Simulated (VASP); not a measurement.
# Pt3Br (Fm-3m) in VASP: further runs

Runs on Pt3Br. Level: PBE. Tasks: single point, relaxation of cell and atoms.

Everything below comes from runs of VASP 6.6.1. Logs are shortened: lines on timing, memory, paths and dates and some standing lists are left out, and cuts for length are marked.

**1. The cell of the first run**

The structure is cubic, space group Fm-3m (No. 225). Conventional cell: a = 6.486 Å, b = 6.486 Å, c = 6.486 Å, α = 90.00°, β = 90.00°, γ = 90.00°. Pt (site symmetry m-3m) has 8 Pt at 2.81 Å and 6 Br at 3.24 Å within 3.7 Å. Within 3.7 Å of Pt (site symmetry -43m) lie 10 Pt at 2.81 to 3.24 Å and 4 Br at 2.81 Å. Within 3.7 Å of Br (site symmetry m-3m) lie 14 Pt at 2.81 to 3.24 Å.

**2. Single point, PBE**

The input, INCAR:

```
SYSTEM = Pt3Br
ALGO = Normal ; EDIFF = 1E-6
ENCUT = 500 ; GGA = PE
GGA_COMPAT = .FALSE. ; ISIF = 2
ISMEAR = 0 ; LASPH = .TRUE.
LCHARG = .FALSE. ; LREAL = .FALSE.
LWAVE = .FALSE. ; NBANDS = 26
NELM = 120 ; PREC = Accurate
SIGMA = 0.1
```

The input, KPOINTS:

```
k-points
0
G
  12 12 12
  0 0 0
```

The input, POSCAR:

```
Pt3Br
1.0
    0.0000000000      3.2431253637      3.2431253637
    3.2431253637      0.0000000000      3.2431253637
    3.2431253637      3.2431253637      0.0000000000
Pt Br
3 1
Direct
    0.5000000000      0.5000000000      0.5000000000
    0.2500000000      0.2500000000      0.2500000000
    0.7500000000      0.7500000000      0.7500000000
    0.0000000000      0.0000000000      0.0000000000
```

Potentials or basis: VASP PAW PBE potentials, release 64 (Pt, Br).

Started as:

```
$ cat potpaw_PBE.64/Pt/POTCAR potpaw_PBE.64/Br/POTCAR > POTCAR
$ mpirun -np 1 vasp_std > vasp.out
```

OUTCAR:

```text
SYSTEM = Pt3Br
   EDIFF = 1E-6
   ENCUT = 500
   GGA = PE
   ISIF = 2
   ISMEAR = 0
   LASPH = .TRUE.
   LREAL = .FALSE.
   NELM = 120
   PREC = Accurate

 ion  position               nearest neighbor table
   1  0.500  0.500  0.500-   2 2.81   3 2.81   2 2.81   2 2.81   2 2.81   3 2.81   3 2.81   3 2.81

   2  0.250  0.250  0.250-   1 2.81   4 2.81   4 2.81   4 2.81   4 2.81   1 2.81   1 2.81   1 2.81
                             3 3.24   3 3.24   3 3.24   3 3.24   3 3.24   3 3.24
   3  0.750  0.750  0.750-   1 2.81   4 2.81   1 2.81   1 2.81   1 2.81   4 2.81   4 2.81   4 2.81
                             2 3.24   2 3.24   2 3.24   2 3.24   2 3.24   2 3.24
   4  0.000  0.000  0.000-   2 2.81   3 2.81   3 2.81   3 2.81   3 2.81   2 2.81   2 2.81   2 2.81

  LATTYP: Found a face centered cubic cell.
 ALAT       =     6.4862507274

  Lattice vectors:

 A1 = (   0.0000000000,   3.2431253637,   3.2431253637)
 A2 = (   3.2431253637,   0.0000000000,   3.2431253637)
 A3 = (   3.2431253637,   3.2431253637,   0.0000000000)

Analysis of symmetry for initial positions (statically):
=====================================================================
 Subroutine PRICEL returns:
 Original cell was already a primitive cell.

 Routine SETGRP: Setting up the symmetry group for a
 face centered cubic supercell.

 Subroutine GETGRP returns: Found 48 space group operations
 (whereof 48 operations were pure point group operations)
 out of a pool of 48 trial point group operations.

The static configuration has the point symmetry O_h .

Analysis of symmetry for dynamics (positions and initial velocities):
=====================================================================
 Subroutine PRICEL returns:
 Original cell was already a primitive cell.

 Routine SETGRP: Setting up the symmetry group for a
 face centered cubic supercell.

 Subroutine GETGRP returns: Found 48 space group operations
 (whereof 48 operations were pure point group operations)
 out of a pool of 48 trial point group operations.

The dynamic configuration has the point symmetry O_h .

 Subroutine INISYM returns: Found 48 space group operations
 (whereof 48 operations are pure point group operations),
 and found     1 'primitive' translations

----------------------------------------------------------------------------------------

                                     Primitive cell
[... 88 lines left out ...]
   ICHARG =      2    charge: 1-file 2-atom 10-const
   ISPIN  =      1    spin polarized calculation?
   LNONCOLLINEAR =      F non collinear calculations
   LSORBIT =      F    spin-orbit coupling
   LASPH  =      T    aspherical Exc in radial PAW
   ENCUT  =  500.0 eV  36.75 Ry    6.06 a.u.   8.36  8.36  8.36*2*pi/ulx,y,z
   NELM   =    120;   NELMIN=  2; NELMDL= -5     # of ELM steps
   EDIFF  = 0.1E-05   stopping-criterion for ELM
   LREAL  =      F    real-space projection
   EDIFFG = 0.1E-04   stopping-criterion for IOM
   NSW    =      0    number of steps for IOM
   IBRION =     -1    ionic relax: 0-MD 1-quasi-New 2-CG
   NFREE  =      0    steps in history (QN), initial steepest desc. (CG)
   ISIF   =      2    stress and relaxation
   ISYM   =      2    0-nonsym 1-usesym 2-fastsym
   POTIM  = 0.5000    time-step for ionic-motion
   TEBEG  =    0.0;   TEEND  =   0.0 temperature during run
   PSTRESS=    0.0 pullay stress
   NELECT =      37.0000    total number of electrons
   NUPDOWN=      -1.0000    fix difference up-down
   EMIN   =  10.00;   EMAX   =-10.00  energy-range for DOS
   EFERMI =   0.00;   METHOD = LEGACY
   ISMEAR =     0;   SIGMA  =   0.10  broadening in eV -4-tet -1-fermi 0-gaus
   EFERMI_NEDOS =   21; number of points for ismear=-14 and -15
   IALGO  =     38    algorithm
   IMIX   =      4    mixing-type and parameters
     AMIX     =   0.40;   BMIX     =  1.00
     AMIX_MAG =   1.60;   BMIX_MAG =  1.00
  volume/ion in A,a.u.               =      17.06       115.10
  Fermi-wavevector in a.u.,A,eV,Ry     =   1.335063  2.522903 24.250922  1.782392
  Thomas-Fermi vector in A             =   2.463796
   LORBIT       =      0    0 simple, 1 ext, 2 COOP (PROOUT), +10 PAW based schemes
   GGA     = PE    functional components
   LHFCALC =     F    Hartree Fock is set to
   AEXX    =    0.0000 exact exchange contribution
   IVDW    =     0    specifies the selected vdW correction
   LEPSILON=     F    determine dielectric tensor
   LRPA    =     F    only Hartree local field effects (RPA)
 non-spin polarized calculation
 Gauss-broadening in eV      SIGMA  =   0.10
  energy-cutoff  :      500.00
  volume of cell :       68.22
 maximum number of plane-waves:      1759
 NGX is ok and might be reduce to    36

 number of electron      37.0000003 magnetization

 Free energy of the ion-electron system (eV)
  ---------------------------------------------------
  ext. energy  EPLUGINS =         0.00000000
  ---------------------------------------------------
  free energy    TOTEN  =       -17.38044399 eV

  energy without entropy =      -17.35954167  energy(sigma->0) =      -17.36999283

 E-fermi :   8.9003     XC(G=0): -12.4206

 val. band max:        8.8855612381   @ k =  -0.3333   0.1667   0.0000
 cond. band min:       8.9114864382   @ k =  -0.2500   0.0833   0.0000
 fundamental gap:      0.0259252001
 Fermi energy:         8.9002683988

 k-point     1 :       0.0000    0.0000    0.0000
  band No.  band energies     occupation
      1      -8.2533      2.00000
      2       2.4488      2.00000
      3       2.4488      2.00000
      4       2.4488      2.00000
      5       3.2206      2.00000
      6       4.0791      2.00000
[... 685 lines left out ...]
     25      17.0380      0.00000
     26      18.1462      0.00000

 [... further k-points ...]
[... 5 lines left out ...]
  --------------------------------------------------------------------------------------
  -------------------------------------------------------------------------------------
  Total       -0.0745500     -0.0745500     -0.0745500     -0.0000000     -0.0000000     -0.0000000
  in kB       -1.7508030     -1.7508030     -1.7508030     -0.0000000     -0.0000000     -0.0000000
  external PRESSURE =      -1.7508030 kB  Pullay stress =       0.0000000 kB

 VOLUME and BASIS-vectors are now :
 -----------------------------------------------------------------------------
  energy-cutoff  :      500.00
  volume of cell :       68.22
      direct lattice vectors                 reciprocal lattice vectors
     0.000000000  3.243125364  3.243125364    -0.154172270  0.154172270  0.154172270
     3.243125364  0.000000000  3.243125364     0.154172270 -0.154172270  0.154172270
     3.243125364  3.243125364  0.000000000     0.154172270  0.154172270 -0.154172270

 POSITION                                       TOTAL-FORCE (eV/Angst)
 -----------------------------------------------------------------------------------
      3.24313      3.24313      3.24313        -0.000000      0.000000      0.000000
      1.62156      1.62156      1.62156         0.000000      0.000000      0.000000
      4.86469      4.86469      4.86469        -0.000000     -0.000000     -0.000000
      0.00000      0.00000      0.00000        -0.000000      0.000000      0.000000
 -----------------------------------------------------------------------------------
    total drift:                                0.000000      0.000000      0.000000

  FREE ENERGIE OF THE ION-ELECTRON SYSTEM (eV)
  ---------------------------------------------------
  free  energy   TOTEN  =       -17.3804439947 eV

  energy  without entropy=      -17.3595416696  energy(sigma->0) =      -17.36999283
```

OSZICAR:

```text
N       E                     dE             d eps       ncg     rms          rms(c)
DAV:   1     0.204603301607E+03    0.20460E+03   -0.17839E+04  3744   0.128E+03
DAV:   2    -0.106272659936E+02   -0.21523E+03   -0.20576E+03  4392   0.276E+02
DAV:   3    -0.179382213736E+02   -0.73110E+01   -0.71272E+01  4168   0.472E+01
DAV:   4    -0.180045936467E+02   -0.66372E-01   -0.66195E-01  4106   0.482E+00
DAV:   5    -0.180052114444E+02   -0.61780E-03   -0.61776E-03  4130   0.502E-01    0.230E+01
DAV:   6    -0.174600653085E+02    0.54515E+00   -0.11883E+00  3936   0.744E+00    0.133E+01
DAV:   7    -0.173966169045E+02    0.63448E-01   -0.26937E-01  3874   0.368E+00    0.434E+00
DAV:   8    -0.173881631403E+02    0.84538E-02   -0.90444E-02  3934   0.292E+00    0.176E+00
DAV:   9    -0.173829238109E+02    0.52393E-02   -0.28491E-02  3882   0.165E+00    0.484E-01
DAV:  10    -0.173805128337E+02    0.24110E-02   -0.10344E-02  3914   0.788E-01    0.382E-01
DAV:  11    -0.173804392393E+02    0.73594E-04   -0.22149E-04  3978   0.107E-01    0.233E-02
DAV:  12    -0.173804433377E+02   -0.40984E-05   -0.16912E-05  3998   0.240E-02    0.229E-02
DAV:  13    -0.173804439947E+02   -0.65700E-06   -0.90150E-07  2248   0.806E-03
   1 F= -.17380444E+02 E0= -.17369993E+02  d E =-.209023E-01
```

Wall time 91 s (1 thread of Intel Xeon 8259CL, shared host); peak memory 0.27 GiB.

Results:

```
Free energy            : -17.3804 eV
Pressure               : -0.2 GPa
Band gap on the k mesh : zero (an odd number of electrons rules out a gap without spin polarisation)
```

Levels at points of the mesh, in eV from the Fermi level:
| k point | band 15 | band 16 | band 17 | band 18 | band 19 | band 20 | band 21 | band 22 |
| --- | --- | --- | --- | --- | --- | --- | --- | --- |
| (0.00, 0.00, 0.00) | -0.86 | -0.66 | -0.66 | -0.53 | -0.53 | -0.53 | 4.27 | 5.63 |
| (0.50, 0.00, 0.00) | -1.68 | -1.68 | -1.01 | -1.01 | 0.70 | 0.70 | 2.28 | 4.51 |
| (0.50, 0.50, 0.00) | -1.23 | -0.99 | -0.72 | -0.50 | -0.50 | 0.96 | 2.39 | 3.19 |

Caveat: spin-orbit coupling is left out, which moves the levels of the heavy elements.

**3. Relaxation of cell and atoms, PBE**

The input, INCAR:

```
ALGO = Normal
EDIFF = 1E-7
EDIFFG = -0.01
ENCUT = 500
GGA = PE
GGA_COMPAT = False
IBRION = 2
ISIF = 3
ISMEAR = 0
LASPH = True
LCHARG = False
LREAL = False
LWAVE = False
NELM = 120
NELMIN = 4
NSW = 100
PREC = Accurate
SIGMA = 0.1
```

The input, KPOINTS:

```
k-points
0
Gamma
  12 12 12
```

POSCAR is that of step 2.

Potentials or basis: VASP PAW PBE potentials, release 64 (Pt, Br).

Started as:

```
$ cat potpaw_PBE.64/Pt/POTCAR potpaw_PBE.64/Br/POTCAR > POTCAR
$ mpirun -np 1 vasp_std > vasp.out
```

Wall time 3.5 min (1 thread of Intel Xeon 8259CL, shared host); peak memory 0.28 GiB.

Results (log left out):

```
Free energy                           : -17.3805 eV
Relaxed volume                        : 17.04 Å³/atom
Relaxed cell                          : a = 4.585 Å, b = 4.585 Å, c = 4.585 Å, α = 60.00°, β = 60.00°, γ = 60.00°
Space group after relaxing (to 0.1 Å) : Fm-3m (No. 225)
Energy gained by relaxing             : 0.0 meV/atom
Ionic steps                           : 3
Pressure after relaxing               : 0.0 GPa
Band gap on the k mesh                : zero (an odd number of electrons rules out a gap without spin polarisation)
```

Final structure:
```cif
data_structure
_symmetry_space_group_name_H-M 'P 1'
_symmetry_Int_Tables_number 1
_cell_length_a 4.5846
_cell_length_b 4.5846
_cell_length_c 4.5846
_cell_angle_alpha 60.000
_cell_angle_beta 60.000
_cell_angle_gamma 60.000
_cell_volume 68.14
loop_
_atom_site_label
_atom_site_type_symbol
_atom_site_fract_x
_atom_site_fract_y
_atom_site_fract_z
_atom_site_occupancy
Pt1 Pt 0.50000 0.50000 0.50000 1
Pt2 Pt 0.25000 0.25000 0.25000 1
Pt3 Pt 0.75000 0.75000 0.75000 1
Br1 Br 0.00000 0.00000 0.00000 1
```

Levels at points of the mesh, in eV from the Fermi level:
```tsv
k point	band 16	band 17	band 18	band 19	band 20	band 21
(0.00, 0.00, 0.00)	-0.66	-0.66	-0.53	-0.53	-0.53	4.27
(0.50, 0.00, 0.00)	-1.68	-1.01	-1.01	0.70	0.70	2.28
(0.50, 0.50, 0.00)	-0.99	-0.72	-0.50	-0.50	0.96	2.39
```

Caveat: spin-orbit coupling is left out, which moves the levels of the heavy elements.

The gap in the log of VASP goes by the Fermi energy; the results here count the filled bands.